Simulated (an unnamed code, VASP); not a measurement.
ZnSnN2: VASP beside the unnamed code

File POSCAR:

```
ZnSnN2
1.0
    1.5836871714      0.9143422147      5.1498174722
   -1.5836871714      0.9143422147      5.1498174722
    0.0000000000     -1.8286844295      5.1498174722
Zn Sn N
1 1 2
Direct
    1.0000000000      0.0000000000      0.0000000000
    0.5000000000      0.5000000000      0.5000000000
    0.2464698152      0.2464698152      0.2464698152
    0.7535301848      0.7535301848      0.7535301848
```

File INCAR.step1:

```
PREC = Accurate ; ENCUT = 520
ISMEAR = 0 ; SIGMA = 0.01
LREAL = F ; LASPH = T
NELM = 100 ; NBANDS = 26
GGA = PE ; ALGO = Normal
EDIFF = 1E-4 ; LWAVE = T
LCHARG = F
```

Contents of INCAR.step2:

```
PREC = Accurate ; ENCUT = 520
EDIFF = 1E-6 ; ISMEAR = 0
SIGMA = 0.01 ; LREAL = F
LASPH = T ; NELM = 100
ALGO = Normal ; ISIF = 2
LWAVE = F ; LCHARG = T
METAGGA = R2SCAN ; LMIXTAU = T
LELF = T ; LVHAR = T
NBANDS = 26 ; ISTART = 1
```

Contents of KPOINTS:

```
regular mesh
0
Gamma
  10 10 10
```

Input for the unnamed code:

```yaml
crystal:
  lattice:
    - [1.5836871714, 0.9143422147, 5.1498174722]
    - [-1.5836871714, 0.9143422147, 5.1498174722]
    - [0.0, -1.8286844295, 5.1498174722]
  atoms:
    - { symbol: Zn, position: [1.0, 0.0, 0.0] }
    - { symbol: Sn, position: [0.5, 0.5, 0.5] }
    - { symbol: "N", position: [0.2464698152, 0.2464698152, 0.2464698152] }
    - { symbol: "N", position: [0.7535301848, 0.7535301848, 0.7535301848] }
kpoints:
  mp_grid: { grid: [10, 10, 10] }
  band_path:
    path:
      - [0.0, 0.0, 0.0]
      - [0.5, 0.5, 0.5]
      - [0.8123176938, 0.1876823062, 0.5]
      - [0.5, -0.1876823062, 0.1876823062]
      - [0.5, 0.0, 0.0]
      - [0.3438411531, -0.3438411531, 0.0]
      - [0.6561588469, 0.0, 0.3438411531]
      - [0.5, 0.0, 0.5]
      - [-0.005208, 0.195312, -0.200521]
    npoints: 1
hamiltonian:
  xc: r2scan
scf:
  occupations: { method: fixed }
  n_extra_bands: 5
output:
  forces: true
  stress: true
  eigenvalues: true
```

Alike in both runs: task single point; functional r2SCAN; k mesh 10 × 10 × 10; no spin polarisation.

|  | VASP | unnamed code |
| --- | --- | --- |
| version | VASP 6.6.1 | unnamed code |
| potentials or method | VASP PAW PBE potentials, release 64 (Zn, Sn_d, N) | plane waves, PAW |
| plane-wave cutoff (eV) | 520 | 500 |
| occupations | gaussian, width 0.01 eV | fixed |
| valence electrons in the cell | 36 | 36 |

|  | VASP | unnamed code | unnamed code less VASP |
| --- | --- | --- | --- |
| gap on the k mesh at the Fermi level (eV) | 1.22 | 1.19 | -0.031 |
| pressure (GPa) | 0.9 | 0.0 | -0.85 |
| traceless stress, the component that is largest in VASP (GPa) | -0.06 | 0.01 | +0.072 |
| rms of the force components (eV/Å) | 0.005 | 0.001 | -0.0042 |

VASP's potentials were made for PBE, not for r2SCAN. Atom by atom the forces differ by 0.007 eV/Å (rms over components).

Cost of the runs:

|  | VASP | unnamed code |
| --- | --- | --- |
| wall time | not given | 22 s |
| run on | 1 core | 2 threads |
| processor | Intel Xeon Platinum 8259CL (Skylake/Cascade Lake) | not recorded |
| launch command | `mpirun -np 1 vasp_std > vasp.out` | `dft run input.yaml --threads 2 --pin off --max-ram 2211MiB --backend cpu --events-out ev --progress --plain --runs-dir out` |

Each run was timed once on a shared host, so it is rough. A time includes anything else that the run computed. The unnamed code was a development build.
